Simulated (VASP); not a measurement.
**WSeS (v_f.b): single point with PBEsol+D3(BJ)**

The system is WSeS (v_f.b), a slab with vacuum.

```
CELL_PARAMETERS angstrom
3.15243 0.00000 0.00000
-1.57621 2.73008 0.00000
0.00000 0.00000 24.54000
ATOMIC_POSITIONS crystal
Se 0.00000 0.00000 0.55691
W 0.33333 0.66667 0.62698
S 0.00000 0.00000 0.69019
```

| Item | Value |
| --- | --- |
| Program | VASP 6.6.1 |
| Task | single point |
| Functional | PBEsol |
| Dispersion | D3(BJ) |
| Potentials or basis | VASP PAW PBE potentials, release 64 (Se, W_sv, S) |
| Cutoff | 400 eV |
| k mesh | 12 × 12 × 1 |
| Occupations | gaussian, width 0.04 eV |
| Spin | no spin polarisation |

```yaml
Largest_force: 0.150 eV/Å
Band_gap_on_the_k_mesh: 1.76 eV, indirect (least direct gap 2.08 eV)
Dispersion_energy_per_atom: -0.277 eV
```

Forces on the atoms (eV/Å):
```
Se   0.000  0.000 -0.150
W    0.000  0.000  0.117
S    0.000  0.000  0.032
```

Levels at points of the mesh, in eV from the valence-band top:
```
           k point  band 9  band 10  band 11  band 12  band 13  band 14  band 15  band 16  band 17  band 18
(0.00, 0.00, 0.00)   -2.58    -2.50    -1.08    -1.08    -0.35     3.16     3.16     3.48     3.48     4.55
(0.50, 0.00, 0.00)   -4.43    -3.19    -2.32    -1.00    -0.78     3.05     3.15     4.01     4.82     5.11
```

Run time: 3.1 min on 1 thread of AMD EPYC 7R13, with other jobs on the host, peak memory 0.3 GiB.

Caveat: the PAW data sets were made with another functional, which shifts forces and pressure a little; spin-orbit coupling is left out, which moves the levels of the heavy elements.
